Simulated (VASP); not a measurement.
# Si12AgN16 (a cell with a defect) in VASP: single point with PBE

Aim: the single point of Si12AgN16 (a cell with a defect) with PBE.

Everything below comes from runs of VASP 6.6.1. Logs are shortened: lines on timing, memory, paths and dates and some standing lists are left out, and cuts for length are marked.

## (1) The cell of the first run

The cell holds a defect, 29 atoms: a = 7.663 Å, b = 7.663 Å, c = 5.852 Å, α = 90.00°, β = 90.00°, γ = 120.00°.

## (2) Single point, PBE

The input, INCAR:

```
SYSTEM = Si12AgN16
PREC = Accurate
ENCUT = 520
EDIFF = 1E-6
ISMEAR = -1
SIGMA = 0.01
LREAL = .False.
LASPH = .True.
NELM = 120
ALGO = Normal
ISIF = 2
LWAVE = .False.
LCHARG = .False.
GGA = PE
NBANDS = 90
NELECT = 138.0
GGA_COMPAT = .False.
```

The input, KPOINTS:

```
Automatic mesh
0
Gamma
  1 1 1
  0 0 0
```

The input, POSCAR:

```
Si12AgN16
1.0
    7.6633883300      0.0000000000      0.0000000000
   -3.8316941700      6.6366889800      0.0000000000
    0.0000000000      0.0000000000      5.8522780000
Si N Ag
12 16 1
Direct
    0.2278099661      0.8219518824      0.3723172413
    0.4086443106      0.2316267953      0.1234532946
    0.8220400294      0.5920495916      0.1235312130
    0.1785233981      0.4070648795      0.3723085267
    0.5931838716      0.7725881106      0.3723259558
    0.7691804000      0.1782519873      0.1234464597
    0.2308526184      0.8229921602      0.8688018580
    0.4065618655      0.2285984780      0.6199784084
    0.8211586508      0.5940436582      0.6199479929
    0.1776640341      0.4090369472      0.8688382541
    0.5912342479      0.7697416611      0.8688714036
    0.7719819317      0.1791592168      0.6199900278
    0.3330956095      0.6672187010      0.3695653214
    0.6666995878      0.3339250953      0.1218768145
    0.9644740182      0.6683873560      0.3715486517
    0.2941313061      0.9653681255      0.1206972738
    0.6697696720      0.7058426294      0.1207304233
    0.3321553166      0.2974019132      0.3715549740
    0.0352413070      0.3300787496      0.1206359301
    0.7032150703      0.0359397586      0.3715190905
    0.3330909425      0.6672064961      0.8704070449
    0.6666728586      0.3339692438      0.6227410933
    0.9645456117      0.6714245633      0.8716496380
    0.2967761142      0.9652457753      0.6207078679
    0.6676801798      0.7038574527      0.6207656232
    0.3297604261      0.2950906703      0.8715857312
    0.0353067683      0.3325890375      0.6207839067
    0.7053562122      0.0358372979      0.8716450244
   -0.0001502172      0.0004681551     -0.0041363380
```

Potentials or basis: VASP PAW PBE potentials, release 64 (Si, N, Ag).

Launch:

```console
cat potpaw_PBE.64/Si/POTCAR potpaw_PBE.64/N/POTCAR potpaw_PBE.64/Ag/POTCAR > POTCAR
mpirun -np 1 vasp_gam > vasp.out
```

OUTCAR:

```text
SYSTEM = Si12AgN16
   PREC = Accurate
   ENCUT = 520
   EDIFF = 1E-6
   ISMEAR = -1
   LREAL = .False.
   LASPH = .True.
   NELM = 120
   ISIF = 2
   GGA = PE
   NELECT = 138.0

 ion  position               nearest neighbor table
   1  0.228  0.822  0.372-  13 1.74  24 1.74  16 1.75  15 1.76   7 2.91   7 2.95   5 3.01   4 3.01
                             3 3.07   9 3.07   8 3.07   2 3.09
   2  0.409  0.232  0.123-  14 1.72  18 1.73  26 1.75  16 1.77  29 2.82   8 2.91   8 2.95   3 2.99
                             6 2.99   4 3.07   1 3.09  10 3.10   7 3.10
   3  0.822  0.592  0.124-  14 1.72  15 1.73  23 1.75  17 1.77  29 2.82   9 2.91   9 2.95   2 2.99
                             6 2.99   1 3.07   5 3.09  11 3.10   7 3.10
   4  0.179  0.407  0.372-  13 1.74  27 1.74  19 1.75  18 1.76  10 2.91  10 2.95   5 3.01   1 3.01
                             2 3.07   8 3.07  12 3.07   6 3.09
   5  0.593  0.773  0.372-  13 1.74  25 1.74  17 1.75  20 1.76  11 2.91  11 2.95   1 3.01   4 3.01
                             6 3.07   9 3.07  12 3.07   3 3.09
   6  0.769  0.178  0.123-  14 1.73  20 1.73  28 1.75  19 1.77  29 2.82  12 2.91  12 2.95   2 2.99
                             3 2.99   5 3.07   4 3.09  11 3.10  10 3.10
   7  0.231  0.823  0.869-  21 1.72  24 1.73  16 1.75  23 1.77  29 2.82   1 2.91   1 2.95  11 2.99
                            10 2.99   8 3.07   9 3.09   2 3.10   3 3.10
   8  0.407  0.229  0.620-  22 1.74  18 1.74  26 1.75  24 1.76   2 2.91   2 2.95   9 3.01  12 3.01
                             7 3.07   4 3.07   1 3.07  10 3.09
   9  0.821  0.594  0.620-  22 1.74  15 1.74  23 1.75  25 1.76   3 2.91   3 2.95   8 3.01  12 3.01
[... 11 lines left out ...]
  17  0.670  0.706  0.121-  11 1.75   5 1.75   3 1.77  29 2.51
  18  0.332  0.297  0.372-   2 1.73   8 1.74   4 1.76
  19  0.035  0.330  0.121-  10 1.75   4 1.75   6 1.77  29 2.51
  20  0.703  0.036  0.372-   6 1.73  12 1.74   5 1.76
  21  0.333  0.667  0.870-   7 1.72  10 1.73  11 1.73
  22  0.667  0.334  0.623-   9 1.74   8 1.74  12 1.74
  23  0.965  0.671  0.872-   3 1.75   9 1.75   7 1.77  29 2.51
  24  0.297  0.965  0.621-   7 1.73   1 1.74   8 1.76
  25  0.668  0.704  0.621-  11 1.73   5 1.74   9 1.76
  26  0.330  0.295  0.872-   2 1.75   8 1.75  10 1.77  29 2.51
  27  0.035  0.333  0.621-  10 1.73   4 1.74  12 1.76
  28  0.705  0.036  0.872-   6 1.75  12 1.75  11 1.77  29 2.51
  29  1.000  0.000  0.996-  23 2.51  16 2.51  19 2.51  28 2.51  26 2.51  17 2.51   7 2.82   3 2.82
                            10 2.82   6 2.82  11 2.82   2 2.82

  LATTYP: Found a hexagonal cell.
 ALAT       =     7.6633883300
 C/A-ratio  =     0.7636671597

  Lattice vectors:

 A1 = (   7.6633883300,   0.0000000000,   0.0000000000)
 A2 = (  -3.8316941700,   6.6366889800,   0.0000000000)
 A3 = (   0.0000000000,   0.0000000000,   5.8522780000)

Analysis of symmetry for initial positions (statically):
[... 165 lines left out ...]
   PSTRESS=    0.0 pullay stress
   NELECT =     138.0000    total number of electrons
   NUPDOWN=      -1.0000    fix difference up-down
   EMIN   =  10.00;   EMAX   =-10.00  energy-range for DOS
   EFERMI =   0.00;   METHOD = LEGACY
   ISMEAR =    -1;   SIGMA  =   0.01  broadening in eV -4-tet -1-fermi 0-gaus
   EFERMI_NEDOS =   21; number of points for ismear=-14 and -15
   IALGO  =     38    algorithm
   IMIX   =      4    mixing-type and parameters
     AMIX     =   0.40;   BMIX     =  1.00
     AMIX_MAG =   1.60;   BMIX_MAG =  1.00
  volume/ion in A,a.u.               =      10.26        69.26
  Fermi-wavevector in a.u.,A,eV,Ry     =   1.267074  2.394423 21.843847  1.605477
  Thomas-Fermi vector in A             =   2.400242
   LORBIT       =      0    0 simple, 1 ext, 2 COOP (PROOUT), +10 PAW based schemes
   GGA     = PE    functional components
   LHFCALC =     F    Hartree Fock is set to
   AEXX    =    0.0000 exact exchange contribution
   IVDW    =     0    specifies the selected vdW correction
   LEPSILON=     F    determine dielectric tensor
   LRPA    =     F    only Hartree local field effects (RPA)
 non-spin polarized calculation
  energy-cutoff  :      520.00
  volume of cell :      297.64
 maximum number of plane-waves:      3980
 NGX is ok and might be reduce to    60
   NGX = 29   NGY = 29   NGZ = 21

 number of electron     138.0000010 magnetization

 Free energy of the ion-electron system (eV)
  ---------------------------------------------------
  ext. energy  EPLUGINS =         0.00000000
  ---------------------------------------------------
  free energy    TOTEN  =      -233.74136966 eV

  energy without entropy =     -233.74136966  energy(sigma->0) =     -233.74136966

 E-fermi :   7.5123     XC(G=0): -11.0820

 val. band max:        7.2168290309   @ k =   0.0000   0.0000   0.0000
 cond. band min:      10.7024422258   @ k =   0.0000   0.0000   0.0000
 fundamental gap:      3.4856131949
 Fermi energy:         7.5123384962

 k-point     1 :       0.0000    0.0000    0.0000
  band No.  band energies     occupation
      1     -10.8094      2.00000
      2      -9.4208      2.00000
      3      -9.4199      2.00000
      4      -8.7154      2.00000
      5      -8.6097      2.00000
      6      -8.6072      2.00000
[... 73 lines left out ...]
     80      12.7130      0.00000
     81      13.4729      0.00000
 [bands above 81 left out]

------------------------ aborting loop because EDIFF is reached ----------------------------------------

  FORCE on cell =-STRESS in cart. coord.  units (eV):
  Direction    XX          YY          ZZ          XY          YZ          ZX
  --------------------------------------------------------------------------------------
  -------------------------------------------------------------------------------------
  Total      -12.1739001    -12.2524421     13.4187501      0.0099704     -0.0020873     -0.0074141
  in kB      -65.5304375    -65.9532188     72.2312948      0.0536694     -0.0112359     -0.0399089
  external PRESSURE =     -19.7507872 kB  Pullay stress =       0.0000000 kB

 VOLUME and BASIS-vectors are now :
 -----------------------------------------------------------------------------
  energy-cutoff  :      520.00
  volume of cell :      297.64
      direct lattice vectors                 reciprocal lattice vectors
     7.663388330  0.000000000  0.000000000     0.130490582  0.075338772  0.000000000
    -3.831694170  6.636688980  0.000000000     0.000000000  0.150677545  0.000000000
     0.000000000  0.000000000  5.852278000     0.000000000  0.000000000  0.170873632

 POSITION                                       TOTAL-FORCE (eV/Angst)
 -----------------------------------------------------------------------------------
     -1.40367      5.45504      2.17890        -0.026493      0.006044     -0.013333
      2.24408      1.53723      0.72248        -0.006796     -0.020899      0.002129
      4.03106      3.92925      0.72294         0.020872      0.012452     -0.008456
     -0.19165      2.70156      2.17885         0.007820     -0.005288     -0.001879
      1.58548      5.12743      2.17895         0.008588      0.011014     -0.005076
      5.21152      1.18300      0.72244        -0.019215     -0.003121      0.006561
[... 21 lines left out ...]
      5.26810      0.23784      5.10111         0.006293      0.000502      0.000850
      7.66044      0.00311      5.82807        -0.001758      0.002524     -0.002013
 -----------------------------------------------------------------------------------
    total drift:                                0.000038      0.000044     -0.001013

  FREE ENERGIE OF THE ION-ELECTRON SYSTEM (eV)
  ---------------------------------------------------
  free  energy   TOTEN  =      -233.7413696618 eV

  energy  without entropy=     -233.7413696618  energy(sigma->0) =     -233.74136966
```

stdout:

```text
POSCAR found type information on POSCAR SiN Ag
 POSCAR found :  3 types and      29 ions
 scaLAPACK will be used
 -----------------------------------------------------------------------------
|                                                                             |
|                                                                             |
|     You have a (more or less) 'large supercell' and for larger cells it     |
|     might be more efficient to use real-space projection operators.         |
|     Therefore, try LREAL= Auto in the INCAR file.                           |
|     Mind: For very accurate calculation, you might also keep the            |
|     reciprocal projection scheme (i.e. LREAL=.FALSE.).                      |
|                                                                             |
 -----------------------------------------------------------------------------

 LDA part: xc-table for (Slater+PW92), standard interpolation
 POSCAR, INCAR and KPOINTS ok, starting setup
 FFT: planning ... GRIDC
 FFT: planning ... GRID_SOFT
 FFT: planning ... GRID
 WAVECAR not read
 entering main loop
 the old and the new charge density differ
 old charge density:   139.00000 new  138.00000
    0.417E+01
```

Run time: 75 s. Hardware: 1 thread of Intel Xeon (Emerald Rapids), shared host; peak memory 0.4 GiB.

Results:

* Free energy: -233.7414 eV
* Largest force: 0.031 eV/Å

Forces in eV/Å, atoms in the order of the input:
```
Si  -0.026  0.006 -0.013
Si  -0.007 -0.021  0.002
Si   0.021  0.012 -0.008
Si   0.008 -0.005 -0.002
Si   0.009  0.011 -0.005
Si  -0.019 -0.003  0.007
Si  -0.023  0.001  0.008
Si   0.000 -0.020  0.004
Si   0.007  0.026  0.016
Si  -0.010  0.009 -0.007
Si   0.008 -0.016 -0.002
Si   0.010  0.005  0.002
N    0.007 -0.006 -0.006
N    0.002 -0.002 -0.006
N   -0.005  0.012 -0.005
N    0.012  0.002 -0.002
N    0.002  0.008 -0.004
N   -0.013 -0.002 -0.006
N    0.003  0.004  0.000
N    0.008 -0.005 -0.004
N    0.008 -0.002  0.006
N   -0.003 -0.007  0.008
N    0.006 -0.016 -0.001
N   -0.009  0.011  0.007
N    0.003  0.006  0.005
N    0.001  0.000  0.004
N    0.000 -0.011  0.005
N    0.006  0.001  0.001
Ag  -0.002  0.003 -0.002
```

Caveat: the k points lie up to 1.07 Å⁻¹ apart, too coarse for converged energies, forces and pressures; the cell carries a net charge on a neutralising background, which shifts energy and pressure; the cell is charged against a uniform background, so pressure and absolute levels hang on convention.
